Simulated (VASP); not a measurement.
Here is a VASP 6.6.1 calculation.

INCAR

```
PREC = Accurate
ENCUT = 600
EDIFF = 1E-6
ISMEAR = -1
SIGMA = 0.05
LREAL = F
LASPH = T
NELM = 60
ALGO = Normal
ISIF = 3
LWAVE = F
LCHARG = F
GGA = PE
IBRION = 2
NSW = 60
EDIFFG = -0.005
PSTRESS = 540.0
```

The input KPOINTS:

```
Automatic mesh
0
Gamma
  9 9 13
```

POSCAR

```
Zn
1.0
    3.9335689196      0.0000000000      0.0000000000
   -1.9667844598      3.4065706119      0.0000000000
    0.0000000000      0.0000000000      2.4388127302
Zn
3
Direct
    0.0000000000      0.0000000000      0.0000000000
    0.3333333333      0.6666666667      0.5000000000
    0.6666666667      0.3333333333      0.5000000000
```

Potentials or basis: VASP PAW PBE potentials, release 64 (Zn).

The run is started by

```bash
$ cat potpaw_PBE.64/Zn/POTCAR > POTCAR
$ mpirun -np 1 vasp_std > vasp.out
```

Q: Predict the relaxed cell.

A: a = 3.990 Å, b = 3.990 Å, c = 2.414 Å, α = 90.00°, β = 90.00°, γ = 120.00°.

Q: Predict the space group after relaxing (to 0.1 Å).

A: P6/mmm (No. 191).

Q: Estimate the band gap on the k mesh.

A: Zero (bands 18 and 19 overlap by 5.29 eV).

The path:
| step | energy change (eV) | largest force (eV/Å) | pressure (GPa) | volume (Å³) |
| --- | --- | --- | --- | --- |
| 1 | 0.0000 | 0.0000 | 59.66 | 32.68 |
| 2 | -0.6037 | 0.0000 | 43.80 | 34.53 |
| 3 | -0.2607 | 0.0000 | 53.03 | 33.41 |
| 4 | -0.2406 | 0.0000 | 53.45 | 33.33 |
| 5 | -0.2388 | 0.0000 | 53.55 | 33.32 |
| 6 | -0.1940 | 0.0000 | 54.90 | 33.19 |
| 7 | -0.2191 | 0.0000 | 54.21 | 33.26 |
| 8 | -0.2253 | 0.0000 | 53.95 | 33.28 |

Caveat: the cell is relaxed towards a set pressure, so the run minimises the enthalpy, not the energy.

Run time: the PBE cell relaxation behind this (3 atoms in its input) took 2 min of wall time on one MPI rank of Intel Xeon 6975P-C (Granite Rapids). The host was shared with other jobs.
